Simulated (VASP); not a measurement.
A run of VASP 6.6.1 is set up as follows.

POSCAR

```
PtSe2
1.0
    3.5546756779      0.0000000000      0.0000000000
   -1.7773378389      3.0784394393      0.0000000000
    0.0000000000      0.0000000000     30.0620632936
Pt Se
1 2
Direct
    0.0000000000      0.0000000000      0.2993806484
    0.3333333333      0.6666666667      0.3459957337
    0.6666666667      0.3333333333      0.2527655630
```

The input INCAR.step1:

```
SYSTEM = PtSe2
ALGO = Normal ; DIPOL = 0.5 0.5 0.299
EDIFF = 1E-4 ; ENCUT = 520
GGA = PE ; GGA_COMPAT = .FALSE.
IDIPOL = 3 ; ISMEAR = -1
LASPH = .TRUE. ; LCHARG = .FALSE.
LDIPOL = .TRUE. ; LMAXMIX = 4
LREAL = .FALSE. ; LSORBIT = .TRUE.
LWAVE = .TRUE. ; MAGMOM = 0 0 0 0 0 0 0 0 0
NBANDS = 35 ; NELM = 150
PREC = Accurate ; SIGMA = 0.02
```

The input INCAR.step2:

```
SYSTEM = PtSe2
ALGO = Normal ; DIPOL = 0.5 0.5 0.299
EDIFF = 1E-6 ; ENCUT = 520
GGA_COMPAT = .FALSE. ; IDIPOL = 3
ISIF = 2 ; ISMEAR = -1
ISTART = 1 ; LASPH = .TRUE.
LCHARG = .FALSE. ; LDIPOL = .TRUE.
LMAXMIX = 4 ; LMIXTAU = .TRUE.
LORBIT = 11 ; LORBMOM = .TRUE.
LREAL = .FALSE. ; LSORBIT = .TRUE.
LWAVE = .FALSE. ; MAGMOM = 0 0 0 0 0 0 0 0 0
METAGGA = R2SCAN ; NBANDS = 35
NELM = 150 ; PREC = Accurate
SIGMA = 0.02
```

KPOINTS

```
k-points
0
G
  12 12 1
  0 0 0
```

Potentials or basis: VASP PAW PBE potentials, release 64 (Pt, Se).

The run is started by

```console
$ cat potpaw_PBE.64/Pt/POTCAR potpaw_PBE.64/Se/POTCAR > POTCAR
$ cp INCAR.step1 INCAR
$ mpirun -np 1 vasp_ncl > vasp.out
$ cp INCAR.step2 INCAR
$ mpirun -np 1 vasp_ncl > vasp.out
```

(1) What does it give for the largest force?

(2) Estimate the net moment.

Answers

(1) 0.042 eV/Å.

(2) 0.00 μB per cell.

Caveat: the cell differs from its parent crystal (strain -4.0%); the PAW data sets were made with another functional, which shifts forces and pressure a little.

The r2SCAN single point with spin-orbit coupling behind this (3 atoms in its input) took 2.2 h of wall time on one MPI rank of virtual AMD Turin. The host was shared with other jobs.
